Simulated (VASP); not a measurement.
# MoSe2: single point with PBE+D3(BJ)

System: MoSe2, a slab with vacuum.

```
CELL_PARAMETERS angstrom
3.07200 0.00000 0.00000
-1.53600 2.66043 0.00000
0.00000 0.00000 32.00000
ATOMIC_POSITIONS crystal
Mo 0.00000 0.00000 0.50000
Se 0.33333 0.66667 0.55542
Se 0.66667 0.33333 0.44458
```

- Program: VASP 6.6.1
- Task: single point
- Functional: PBE
- Dispersion: D3(BJ)
- Potentials or basis: VASP PAW PBE potentials, release 64 (Mo_sv, Se)
- Cutoff: 400 eV
- k mesh: 15 × 15 × 1
- Occupations: gaussian, width 0.1 eV
- Spin: no spin polarisation

The largest force is 0.548 eV/Å, the band gap on the k mesh is zero (bands 13 and 14 overlap by 0.25 eV) and the dispersion energy per atom is -0.389 eV.

Forces in eV/Å, atoms in the order of the input:
```
Mo   0.000  0.000  0.000
Se   0.000  0.000  0.548
Se   0.000  0.000 -0.548
```

Levels at points of the mesh, in eV from the Fermi level:
```
           k point  band 9  band 10  band 11  band 12  band 13  band 14  band 15  band 16  band 17  band 18
(0.00, 0.00, 0.00)   -2.52    -2.52    -1.86    -0.32    -0.32     1.63     1.63     3.96     4.07     4.07
```

Run time: 5.2 min on 1 thread of AMD EPYC 7R13, with other jobs on the host, peak memory 0.3 GiB.
